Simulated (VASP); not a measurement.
# K in VASP: further runs

K is run at these levels: PBEsol; tasks: electric field gradients.

Everything below comes from runs of VASP 6.6.1. Logs are shortened: lines on timing, memory, paths and dates and some standing lists are left out, and cuts for length are marked.

**1. The cell of the first run**

It takes space group I4/mmm (No. 139, tetragonal). The conventional cell has a = 5.341 Å, b = 5.341 Å, c = 5.236 Å, α = 90.00°, β = 90.00°, γ = 90.00°.

**2. Electric field gradients, PBEsol (equal xx and yy strain of +2 %)**

Input file INCAR:

```
ALGO     = Normal         # electronic algorithm
EDIFF    = 1E-8           # SCF threshold, eV
ENCUT    = 400            # plane-wave cutoff, eV
GGA      = PS             # functional
GGA_COMPAT= False        
ISIF     = 2              # what is computed and relaxed
ISMEAR   = -1             # smearing method
LASPH    = True           # aspherical terms in the spheres
LCHARG   = False          # write CHGCAR
LEFG     = True         
LREAL    = False          # projectors in reciprocal space
LWAVE    = False          # write WAVECAR
NBANDS   = 10             # bands
NELM     = 120            # most SCF steps
PREC     = Accurate       # precision mode
SIGMA    = 0.08           # smearing width, eV
```

Input file KPOINTS:

```
k-points
0
Gamma
  10 10 10
```

Input file POSCAR:

```
K
1.0
   -2.6703600000      2.6703600000      2.6180000000
    2.6703600000     -2.6703600000      2.6180000000
    2.6703600000      2.6703600000     -2.6180000000
K
1
Direct
    0.0000000000      0.0000000000      0.0000000000
```

Potentials or basis: VASP PAW PBE potentials, release 64 (K_sv).

Launch:

```
cat potpaw_PBE.64/K_sv/POTCAR > POTCAR
mpirun -np 1 vasp_std > vasp.out
```

OUTCAR:

```text
EDIFF = 1E-8
   ENCUT = 400
   GGA = PS
   ISIF = 2
   ISMEAR = -1
   LASPH = True
   LREAL = False
   NELM = 120
   PREC = Accurate

 ion  position               nearest neighbor table
   1  0.000  0.000  0.000-

  LATTYP: Found a body centered tetragonal cell.
 ALAT       =     5.3407200000
 C/A-ratio  =     0.9803921569

  Lattice vectors:

 A1 = (  -2.6703600000,   2.6703600000,   2.6180000000)
 A2 = (   2.6703600000,  -2.6703600000,   2.6180000000)
 A3 = (   2.6703600000,   2.6703600000,  -2.6180000000)

Analysis of symmetry for initial positions (statically):
=====================================================================
 Subroutine PRICEL returns:
 Original cell was already a primitive cell.

 Routine SETGRP: Setting up the symmetry group for a
 body centered tetragonal supercell.

 Subroutine GETGRP returns: Found 16 space group operations
 (whereof 16 operations were pure point group operations)
 out of a pool of 16 trial point group operations.

The static configuration has the point symmetry D_4h.

Analysis of symmetry for dynamics (positions and initial velocities):
=====================================================================
 Subroutine PRICEL returns:
 Original cell was already a primitive cell.

 Routine SETGRP: Setting up the symmetry group for a
 body centered tetragonal supercell.

 Subroutine GETGRP returns: Found 16 space group operations
 (whereof 16 operations were pure point group operations)
 out of a pool of 16 trial point group operations.

The dynamic configuration has the point symmetry D_4h.

 Subroutine INISYM returns: Found 16 space group operations
 (whereof 16 operations are pure point group operations),
 and found     1 'primitive' translations

----------------------------------------------------------------------------------------

                                     Primitive cell

  volume of cell :      74.6740

  direct lattice vectors                    reciprocal lattice vectors
    -2.670360000  2.670360000  2.618000000     0.000000000  0.187240672  0.190985485
     2.670360000 -2.670360000  2.618000000     0.187240672  0.000000000  0.190985485
     2.670360000  2.670360000 -2.618000000     0.187240672  0.187240672  0.000000000

  length of vectors
     4.595168012  4.595168012  4.595168012     0.267459389  0.267459389  0.264798297

  position of ions in fractional coordinates (direct lattice)
     0.000000000  0.000000000  0.000000000

  ion indices of the primitive-cell ions
   primitive index   ion index
                 1           1

----------------------------------------------------------------------------------------

 KPOINTS: k-points

Automatic generation of k-mesh.
 Grid dimensions read from file:
 generate k-points for:   10   10   10

 Generating k-lattice:

  Cartesian coordinates                     Fractional coordinates (reciprocal lattice)
     0.000000000  0.018724067  0.019098549     0.100000000  0.000000000  0.000000000
     0.018724067  0.000000000  0.019098549     0.000000000  0.100000000  0.000000000
     0.018724067  0.018724067  0.000000000     0.000000000  0.000000000  0.100000000

  Length of vectors
     0.026745939  0.026745939  0.026479830

  Shift w.r.t. Gamma in fractional coordinates (k-lattice)
     0.000000000  0.000000000  0.000000000

 Subroutine IBZKPT returns following result:
 ===========================================

 Found    102 irreducible k-points:

 Following reciprocal coordinates:
            Coordinates               Weight
  0.000000  0.000000  0.000000      1.000000
  0.100000 -0.000000  0.000000      8.000000
  0.200000 -0.000000  0.000000      8.000000
  0.300000  0.000000 -0.000000      8.000000
  0.400000 -0.000000  0.000000      8.000000
  0.500000 -0.000000  0.000000      4.000000
[... 16 lines left out ...]
  0.300000  0.300000  0.000000      8.000000
  0.400000  0.300000 -0.000000     16.000000
 [... further k-points ...]
   k-points           NKPTS =    102   k-points in BZ     NKDIM =    102   number of bands    NBANDS=     10
   number of dos      NEDOS =    301   number of ions     NIONS =      1
   total plane-waves  NPLWV =  27000
   dimension x,y,z NGX =    30 NGY =   30 NGZ =   30
   dimension x,y,z NGXF=    60 NGYF=   60 NGZF=   60
   ions per type =               1
   NGX,Y,Z   is equivalent  to a cutoff of  10.85, 10.85, 10.85 a.u.
   NGXF,Y,Z  is equivalent  to a cutoff of  21.71, 21.71, 21.71 a.u.
 SYSTEM =  unknown system
   PREC   = accura    normal or accurate (medium, high low for compatibility)
   ISTART =      0    job   : 0-new  1-cont  2-samecut
   ICHARG =      2    charge: 1-file 2-atom 10-const
   ISPIN  =      1    spin polarized calculation?
   LNONCOLLINEAR =      F non collinear calculations
   LSORBIT =      F    spin-orbit coupling
   LASPH  =      T    aspherical Exc in radial PAW
   ENCUT  =  400.0 eV  29.40 Ry    5.42 a.u.   7.49  7.49  7.49*2*pi/ulx,y,z
   NELM   =    120;   NELMIN=  2; NELMDL= -5     # of ELM steps
   EDIFF  = 0.1E-07   stopping-criterion for ELM
   LREAL  =      F    real-space projection
   EDIFFG = 0.1E-06   stopping-criterion for IOM
   NSW    =      0    number of steps for IOM
   IBRION =     -1    ionic relax: 0-MD 1-quasi-New 2-CG
   NFREE  =      0    steps in history (QN), initial steepest desc. (CG)
   ISIF   =      2    stress and relaxation
   ISYM   =      2    0-nonsym 1-usesym 2-fastsym
   POTIM  = 0.5000    time-step for ionic-motion
   TEBEG  =    0.0;   TEEND  =   0.0 temperature during run
   PSTRESS=    0.0 pullay stress
   NELECT =       9.0000    total number of electrons
   NUPDOWN=      -1.0000    fix difference up-down
   EMIN   =  10.00;   EMAX   =-10.00  energy-range for DOS
   EFERMI =   0.00;   METHOD = LEGACY
   ISMEAR =    -1;   SIGMA  =   0.08  broadening in eV -4-tet -1-fermi 0-gaus
   EFERMI_NEDOS =   21; number of points for ismear=-14 and -15
   IALGO  =     38    algorithm
   IMIX   =      4    mixing-type and parameters
     AMIX     =   0.40;   BMIX     =  1.00
     AMIX_MAG =   1.60;   BMIX_MAG =  1.00
  volume/ion in A,a.u.               =      74.67       503.92
  Fermi-wavevector in a.u.,A,eV,Ry     =   0.808660  1.528146  8.897269  0.653931
  Thomas-Fermi vector in A             =   1.917507
   LORBIT       =      0    0 simple, 1 ext, 2 COOP (PROOUT), +10 PAW based schemes
   GGA     = PS    functional components
   LHFCALC =     F    Hartree Fock is set to
   AEXX    =    0.0000 exact exchange contribution
   IVDW    =     0    specifies the selected vdW correction
   LEPSILON=     F    determine dielectric tensor
   LRPA    =     F    only Hartree local field effects (RPA)
 non-spin polarized calculation
  energy-cutoff  :      400.00
  volume of cell :       74.67
 maximum number of plane-waves:      1381
 NGX is ok and might be reduce to    30

 number of electron       8.9999997 magnetization

 Free energy of the ion-electron system (eV)
  ---------------------------------------------------
  ext. energy  EPLUGINS =         0.00000000
  ---------------------------------------------------
  free energy    TOTEN  =        -1.13812936 eV

  energy without entropy =       -1.11986238  energy(sigma->0) =       -1.12899587

 E-fermi :  -0.2006     XC(G=0):  -5.6589

 val. band max:       -0.2166196007   @ k =   0.5000   0.2000  -0.0000
 cond. band min:      -0.1847291143   @ k =   0.3000   0.2000   0.0000
 fundamental gap:      0.0318904864
 Fermi energy:        -0.2005749949

 k-point     1 :       0.0000    0.0000    0.0000
  band No.  band energies     occupation
      1     -32.2024      2.00000
      2     -15.7128      2.00000
      3     -15.7126      2.00000
      4     -15.7126      2.00000
      5      -2.3355      2.00000
      6       4.0173      0.00000
      7       4.1165      0.00000
      8       4.1165      0.00000
      9       4.9270      0.00000
     10       5.0582      0.00000

 k-point     2 :       0.1000   -0.0000    0.0000
  band No.  band energies     occupation
      1     -32.2020      2.00000
      2     -15.7190      2.00000
      3     -15.7147      2.00000
      4     -15.7127      2.00000
      5      -2.2119      2.00000
      6       3.8975      0.00000
      7       3.9129      0.00000
      8       4.1702      0.00000
      9       4.8113      0.00000
     10       4.9490      0.00000

 k-point     3 :       0.2000   -0.0000    0.0000
  band No.  band energies     occupation
      1     -32.2011      2.00000
      2     -15.7354      2.00000
      3     -15.7203      2.00000
      4     -15.7128      2.00000
      5      -1.8489      2.00000
      6       3.1962      0.00000
      7       3.5586      0.00000
      8       4.4485      0.00000
      9       4.7950      0.00000
     10       4.9061      0.00000

 k-point     4 :       0.3000    0.0000   -0.0000
  band No.  band energies     occupation
      1     -32.1998      2.00000
      2     -15.7554      2.00000
      3     -15.7272      2.00000
      4     -15.7129      2.00000
      5      -1.2697      2.00000
      6       2.2808      0.00000
      7       3.2260      0.00000
      8       4.8654      0.00000
      9       4.9081      0.00000
     10       4.9723      0.00000
[... 222 lines left out ...]
 k-point    22 :      -0.2000    0.2000    0.0000
  band No.  band energies     occupation
      1     -32.2011      2.00000
      2     -15.7354      2.00000
      3     -15.7201      2.00000
      4     -15.7123      2.00000
      5      -1.8585      2.00000
      6       3.1260      0.00000
      7       3.6418      0.00000
      8       4.5048      0.00000
      9       4.6988      0.00000
     10       4.9757      0.00000

 k-point    23 :       0.3000    0.3000    0.0000
  band No.  band energies     occupation
      1     -32.1981      2.00000
      2     -15.7633      2.00000
      3     -15.7503      2.00000
      4     -15.7208      2.00000
      5       0.5832      0.00011
      6       1.2146      0.00000
      7       1.6281      0.00000
      8       4.3179      0.00000
      9       4.9757      0.00000
     10       5.3594      0.00000

 k-point    24 :       0.4000    0.3000   -0.0000
  band No.  band energies     occupation
      1     -32.1981      2.00000
      2     -15.7631      2.00000
      3     -15.7504      2.00000
      4     -15.7205      2.00000
      5       0.5352      0.00020
      6       1.2359      0.00000
      7       1.6493      0.00000
      8       4.3242      0.00000
      9       5.0277      0.00000
     10       5.3001      0.00000

 [... further k-points ...]

------------------------ aborting loop because EDIFF is reached ----------------------------------------

  FORCE on cell =-STRESS in cart. coord.  units (eV):
  Direction    XX          YY          ZZ          XY          YZ          ZX
  --------------------------------------------------------------------------------------
  -------------------------------------------------------------------------------------
  Total       -0.0796407     -0.0796407     -0.0795198      0.0000000     -0.0000000      0.0000000
  in kB       -1.7087406     -1.7087406     -1.7061476      0.0000000     -0.0000000      0.0000000
  external PRESSURE =      -1.7078762 kB  Pullay stress =       0.0000000 kB

 VOLUME and BASIS-vectors are now :
 -----------------------------------------------------------------------------
  energy-cutoff  :      400.00
  volume of cell :       74.67
      direct lattice vectors                 reciprocal lattice vectors
    -2.670360000  2.670360000  2.618000000     0.000000000  0.187240672  0.190985485
     2.670360000 -2.670360000  2.618000000     0.187240672  0.000000000  0.190985485
     2.670360000  2.670360000 -2.618000000     0.187240672  0.187240672  0.000000000

 POSITION                                       TOTAL-FORCE (eV/Angst)
 -----------------------------------------------------------------------------------
      0.00000      0.00000      0.00000        -0.000000      0.000000     -0.000000
 -----------------------------------------------------------------------------------
    total drift:                               -0.000000     -0.000000      0.000000

  FREE ENERGIE OF THE ION-ELECTRON SYSTEM (eV)
  ---------------------------------------------------
  free  energy   TOTEN  =        -1.1381293553 eV

  energy  without entropy=       -1.1198623835  energy(sigma->0) =       -1.12899587

 Electric field gradients (V/A^2)
---------------------------------------------------------------------
 ion       V_xx      V_yy      V_zz      V_xy      V_xz      V_yz
---------------------------------------------------------------------
   1      -0.038    -0.038     0.075    -0.001    -0.001    -0.001
---------------------------------------------------------------------

 Electric field gradients after diagonalization (V/A^2)
 (convention: |V_zz| > |V_xx| > |V_yy|)
----------------------------------------------------------------------
 ion       V_xx      V_yy      V_zz     asymmetry (V_yy - V_xx)/ V_zz
----------------------------------------------------------------------
   1      -0.039    -0.037     0.075       0.025
----------------------------------------------------------------------

           NMR quadrupolar parameters

 Cq : quadrupolar parameter    Cq=e*Q*V_zz/h
 eta: asymmetry parameters     (V_yy - V_xx)/ V_zz
 Q  : nuclear electric quadrupole moment in mb (millibarn)
----------------------------------------------------------------------
 ion       Cq(MHz)       eta       Q (mb)
----------------------------------------------------------------------
   1       0.000       0.025       1.000
----------------------------------------------------------------------
```

Run time: 38 s. Hardware: 1 thread of Intel Xeon (Emerald Rapids), shared host; peak memory 0.19 GiB.

Results:

```
Free energy                             : -1.1381 eV
Pressure                                : -0.2 GPa
Band gap on the k mesh                  : zero (an odd number of electrons rules out a gap without spin polarisation)
Largest electric field gradient by atom : K +0.07 V/Å²
```

Levels at points of the mesh, in eV from the Fermi level:
```tsv
k point	band 2	band 3	band 4	band 5	band 6	band 7	band 8	band 9
(0.00, 0.00, 0.00)	-15.51	-15.51	-15.51	-2.13	4.22	4.32	4.32	5.13
(0.50, 0.00, 0.00)	-15.58	-15.53	-15.51	0.46	0.70	3.12	4.86	5.75
(0.50, 0.50, 0.00)	-15.58	-15.53	-15.51	0.42	0.65	3.24	4.80	5.68
(0.50, 0.50, 0.50)	-15.56	-15.56	-15.56	1.65	1.72	3.36	3.36	3.58
```

Caveat: the cell differs from its parent crystal (equal xx and yy strain of +2 %); without QUAD_EFG the Cq values of the log hold for a quadrupole moment of 1 mb, not for the nuclei; the PAW data sets were made with another functional, which shifts forces and pressure a little.

[end of part 1 of 2]

The gap in the log of VASP goes by the Fermi energy; the results here count the filled bands.